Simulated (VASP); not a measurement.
Runs of VASP 6.6.1 on MoS2. It takes space group R-3m (No. 166, trigonal). The conventional cell has a = 3.193 Å, b = 3.193 Å, c = 18.232 Å, α = 90.00°, β = 90.00°, γ = 120.00°. Mo (site symmetry -3m) has 6 S at 2.42 Å and 6 Mo at 3.19 Å within 3.2 Å. Within 3.2 Å of S (site symmetry 3m) lie 3 Mo at 2.42 Å and 6 S at 3.19 Å. 

```csv
level,smearing,gap on the mesh (eV),pressure (GPa),largest force (eV/Å)
PBEsol,fermi-dirac 0.001 eV,none,-2.8,0.09
PBEsol,fermi-dirac 0.05 eV,none,-2.8,0.08
PBEsol,methfessel-paxton 0.5 eV,none,(a),0.06
PBEsol+D4,fermi-dirac 0.02 eV,none,-4.9,0.08
```

Alike in all rows: task single point; potentials or basis VASP PAW PBE potentials, release 64 (Mo_sv, S); no spin polarisation; cell as given; k mesh 6 × 6 × 6; cutoff (eV) 500.

Question: Fill in the values left out.

Answer: (a) -3.0.

Caveats: all runs use coarse meshes; the PAW data sets were made with another functional, which shifts forces and pressure a little.

A k mesh can miss the band edges, and the runs leave out spin-orbit coupling on Mo.

A gap of «none» marks levels without a gap at the run's occupations.

Wall time of the runs with 3 atoms in the input: PBEsol+D4 single point, 63 s; PBEsol single point (3 runs), 78 to 98 s each. They ran on one MPI rank of Intel Xeon 8481C. Launch command: `mpirun -np 1 vasp_std > vasp.out`. The times give a sense of scale, and aren't a controlled comparison. The hosts were shared, so the times are rough.
